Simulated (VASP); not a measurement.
# ZrB (Fm-3m) in VASP: single point with r2SCAN

Aim: the single point of ZrB with r2SCAN.

Everything below comes from runs of VASP 6.6.1. Logs are shortened: lines on timing, memory, paths and dates and some standing lists are left out, and cuts for length are marked.

### Step 1. The cell of the first run

Symmetry: Fm-3m, No. 225, cubic system. Conventional cell: a = 4.477 Å, b = 4.477 Å, c = 4.477 Å, α = 90.00°, β = 90.00°, γ = 90.00°. Within 3.0 Å of Zr (site symmetry m-3m) lie 6 B at 2.24 Å. B (site symmetry m-3m) has 6 Zr at 2.24 Å within 3.0 Å.

### Step 2. Single point, r2SCAN

POSCAR

```
ZrB
1.0
    0.0000000000      2.2385840000      2.2385840000
    2.2385840000      0.0000000000      2.2385840000
    2.2385840000      2.2385840000      0.0000000000
Zr B
1 1
Direct
    0.5000000000      0.5000000000      0.5000000000
    0.0000000000      0.0000000000      0.0000000000
```

INCAR.step1

```
ALGO     = Normal         # electronic algorithm
EDIFF    = 1E-5           # SCF threshold, eV
ENCUT    = 550            # plane-wave cutoff, eV
GGA      = PE             # functional
GGA_COMPAT= F            
ISMEAR   = -5             # smearing method
LASPH    = T              # aspherical terms in the spheres
LCHARG   = F              # write CHGCAR
LREAL    = F              # projectors in reciprocal space
LWAVE    = T              # write WAVECAR
NBANDS   = 14             # bands
NELM     = 120            # most SCF steps
PREC     = Accurate       # precision mode
SIGMA    = 0.1            # smearing width, eV
```

INCAR.step2

```
ALGO     = Normal         # electronic algorithm
EDIFF    = 1E-6           # SCF threshold, eV
ENCUT    = 550            # plane-wave cutoff, eV
GGA_COMPAT= F            
ISIF     = 2              # what is computed and relaxed
ISMEAR   = -5             # smearing method
ISTART   = 1            
LASPH    = T              # aspherical terms in the spheres
LCHARG   = F              # write CHGCAR
LMIXTAU  = T            
LREAL    = F              # projectors in reciprocal space
LWAVE    = F              # write WAVECAR
METAGGA  = R2SCAN         # meta-GGA
NBANDS   = 14             # bands
NELM     = 120            # most SCF steps
PREC     = Accurate       # precision mode
SIGMA    = 0.1            # smearing width, eV
```

KPOINTS

```
k-points
0
Gamma
  10 10 10
```

Potentials or basis: VASP PAW PBE potentials, release 64 (Zr_sv, B).

On the command line:

```sh
> cat potpaw_PBE.64/Zr_sv/POTCAR potpaw_PBE.64/B/POTCAR > POTCAR
> cp INCAR.step1 INCAR
> mpirun -np 1 vasp_std > vasp.out
> cp INCAR.step2 INCAR
> mpirun -np 1 vasp_std > vasp.out
```

OUTCAR:

```text
EDIFF = 1E-6
   ENCUT = 550
   ISIF = 2
   ISMEAR = -5
   ISTART = 1
   LASPH = T
   LREAL = F
   METAGGA = R2SCAN
   NELM = 120
   PREC = Accurate

 ion  position               nearest neighbor table
   1  0.500  0.500  0.500-   2 2.24   2 2.24   2 2.24   2 2.24   2 2.24   2 2.24
   2  0.000  0.000  0.000-   1 2.24   1 2.24   1 2.24   1 2.24   1 2.24   1 2.24

  LATTYP: Found a face centered cubic cell.
 ALAT       =     4.4771680000

  Lattice vectors:

 A1 = (   0.0000000000,   2.2385840000,   2.2385840000)
 A2 = (   2.2385840000,   0.0000000000,   2.2385840000)
 A3 = (   2.2385840000,   2.2385840000,   0.0000000000)

Analysis of symmetry for initial positions (statically):
=====================================================================
 Subroutine PRICEL returns:
 Original cell was already a primitive cell.

 Routine SETGRP: Setting up the symmetry group for a
 face centered cubic supercell.

 Subroutine GETGRP returns: Found 48 space group operations
 (whereof 48 operations were pure point group operations)
 out of a pool of 48 trial point group operations.

The static configuration has the point symmetry O_h .

Analysis of symmetry for dynamics (positions and initial velocities):
=====================================================================
 Subroutine PRICEL returns:
 Original cell was already a primitive cell.

 Routine SETGRP: Setting up the symmetry group for a
 face centered cubic supercell.

 Subroutine GETGRP returns: Found 48 space group operations
 (whereof 48 operations were pure point group operations)
 out of a pool of 48 trial point group operations.

The dynamic configuration has the point symmetry O_h .

 Subroutine INISYM returns: Found 48 space group operations
 (whereof 48 operations are pure point group operations),
 and found     1 'primitive' translations

----------------------------------------------------------------------------------------

                                     Primitive cell

  volume of cell :      22.4362

  direct lattice vectors                    reciprocal lattice vectors
     0.000000000  2.238584000  2.238584000    -0.223355478  0.223355478  0.223355478
     2.238584000  0.000000000  2.238584000     0.223355478 -0.223355478  0.223355478
     2.238584000  2.238584000  0.000000000     0.223355478  0.223355478 -0.223355478

  length of vectors
     3.165835853  3.165835853  3.165835853     0.386863037  0.386863037  0.386863037

  position of ions in fractional coordinates (direct lattice)
     0.500000000  0.500000000  0.500000000
     0.000000000  0.000000000  0.000000000

[... 91 lines left out ...]
   EMIN   =  10.00;   EMAX   =-10.00  energy-range for DOS
   EFERMI =   0.00;   METHOD = LEGACY
   ISMEAR =    -5;   SIGMA  =   0.10  broadening in eV -4-tet -1-fermi 0-gaus
   EFERMI_NEDOS =   21; number of points for ismear=-14 and -15
   IALGO  =     38    algorithm
   IMIX   =      4    mixing-type and parameters
     AMIX     =   0.40;   BMIX     =  1.00
     AMIX_MAG =   1.60;   BMIX_MAG =  1.00
  volume/ion in A,a.u.               =      11.22        75.70
  Fermi-wavevector in a.u.,A,eV,Ry     =   1.431491  2.705125 27.880590  2.049166
  Thomas-Fermi vector in A             =   2.551221
   LORBIT       =      0    0 simple, 1 ext, 2 COOP (PROOUT), +10 PAW based schemes
   METAGGA = R2SCAN    functional components
   LHFCALC =     F    Hartree Fock is set to
   AEXX    =    0.0000 exact exchange contribution
   IVDW    =     0    specifies the selected vdW correction
   LEPSILON=     F    determine dielectric tensor
   LRPA    =     F    only Hartree local field effects (RPA)
 non-spin polarized calculation
 Fermi weights with tetrahedron method with Bloechl corrections
  energy-cutoff  :      550.00
  volume of cell :       22.44
 maximum number of plane-waves:       678
   NGX = 13   NGY = 13   NGZ = 13

 number of electron      15.0000000 magnetization

 Free energy of the ion-electron system (eV)
  ---------------------------------------------------
  ext. energy  EPLUGINS =         0.00000000
  ---------------------------------------------------
  free energy    TOTEN  =       -29.59709916 eV

  energy without entropy =      -29.59709916  energy(sigma->0) =      -29.59709916

 E-fermi :  10.2318     XC(G=0): -13.7733

 val. band max:       10.3937249764   @ k =   0.5000   0.5000   0.0000
 cond. band min:      10.1741775201   @ k =  -0.2000   0.1000   0.0000
 fundamental gap:     -0.2195474562
 Fermi energy:        10.2318008919

 k-point     1 :       0.0000    0.0000    0.0000
  band No.  band energies     occupation
      1     -37.6962      2.00000
      2     -14.5995      2.00000
      3     -14.5995      2.00000
      4     -14.5995      2.00000
      5       1.2080      2.00000
      6      12.5096      0.00000
      7      12.5096      0.00000
      8      12.5096      0.00000
      9      14.5385      0.00000
     10      14.5385      0.00000
     11      14.5394      0.00000
     12      14.5394      0.00000
     13      14.5394      0.00000
     14      22.1864      0.00000
[... 377 lines left out ...]
      1     -37.4680      2.00000
      2     -15.6865      2.00000
      3     -15.0321      2.00000
      4     -14.9836      2.00000
      5       3.5107      2.00000
      6       8.5868      2.00000
      7       9.3247      2.00000
      8      11.9029      0.00000
      9      12.8829      0.00000
     10      16.8907      0.00000
     11      18.9162      0.00000
     12      19.1648      0.00000
     13      24.0523      0.00000
     14      27.5032      0.00000

 [... further k-points ...]

------------------------ aborting loop because EDIFF is reached ----------------------------------------

  FORCE on cell =-STRESS in cart. coord.  units (eV):
  Direction    XX          YY          ZZ          XY          YZ          ZX
  --------------------------------------------------------------------------------------
  -------------------------------------------------------------------------------------
  Total       10.7194709     10.7194709     10.7194709      0.0000000      0.0000000     -0.0000000
  in kB      765.4798302    765.4798302    765.4798302      0.0000000      0.0000000     -0.0000000
  external PRESSURE =     765.4798302 kB  Pullay stress =       0.0000000 kB

 VOLUME and BASIS-vectors are now :
 -----------------------------------------------------------------------------
  energy-cutoff  :      550.00
  volume of cell :       22.44
      direct lattice vectors                 reciprocal lattice vectors
     0.000000000  2.238584000  2.238584000    -0.223355478  0.223355478  0.223355478
     2.238584000  0.000000000  2.238584000     0.223355478 -0.223355478  0.223355478
     2.238584000  2.238584000  0.000000000     0.223355478  0.223355478 -0.223355478

 POSITION                                       TOTAL-FORCE (eV/Angst)
 -----------------------------------------------------------------------------------
      2.23858      2.23858      2.23858         0.000000     -0.000000     -0.000000
      0.00000      0.00000      0.00000        -0.000000      0.000000      0.000000
 -----------------------------------------------------------------------------------
    total drift:                               -0.000000     -0.000000      0.000000

  FREE ENERGIE OF THE ION-ELECTRON SYSTEM (eV)
  ---------------------------------------------------
  free  energy   TOTEN  =       -29.5970991591 eV

  energy  without entropy=      -29.5970991591  energy(sigma->0) =      -29.59709916
```

OUTCAR.step1:

```text
EDIFF = 1E-5
   ENCUT = 550
   GGA = PE
   ISMEAR = -5
   LASPH = T
   LREAL = F
[... 629 lines left out ...]
 -----------------------------------------------------------------------------------
      2.23858      2.23858      2.23858        -0.000000      0.000000     -0.000000
      0.00000      0.00000      0.00000         0.000000     -0.000000      0.000000
 -----------------------------------------------------------------------------------
    total drift:                               -0.000000     -0.000000      0.000000

  FREE ENERGIE OF THE ION-ELECTRON SYSTEM (eV)
  ---------------------------------------------------
  free  energy   TOTEN  =       -14.6906809111 eV

  energy  without entropy=      -14.6906809111  energy(sigma->0) =      -14.69068091
```

Wall time 46 s (1 thread of Intel Xeon 8481C, shared host); peak memory 0.15 GiB.

What came out:

* Free energy: -29.5971 eV
* Pressure: 76.5 GPa
* Band gap on the k mesh: zero (an odd number of electrons rules out a gap without spin polarisation)

Levels at points of the mesh, in eV from the Fermi level:
```
           k point  band 5  band 6  band 7  band 8  band 9  band 10  band 11  band 12
(0.00, 0.00, 0.00)   -9.02    2.28    2.28    2.28    4.31     4.31     4.31     4.31
(0.50, 0.00, 0.00)   -4.69   -3.39   -1.74   -1.74    6.94     6.94     8.94     9.17
(0.50, 0.50, 0.00)   -7.35   -1.42    0.16    3.13    3.13     6.43     8.36     8.36
```

Caveat: the cell stands under pressure; the PAW data sets were made with another functional, which shifts forces and pressure a little; an odd number of electrons without spin polarisation forces a metal; a magnetic or distorted state may lie lower; tetrahedron occupations give inexact forces and stress in metals.

The gap in the log of VASP goes by the Fermi energy; the results here count the filled bands.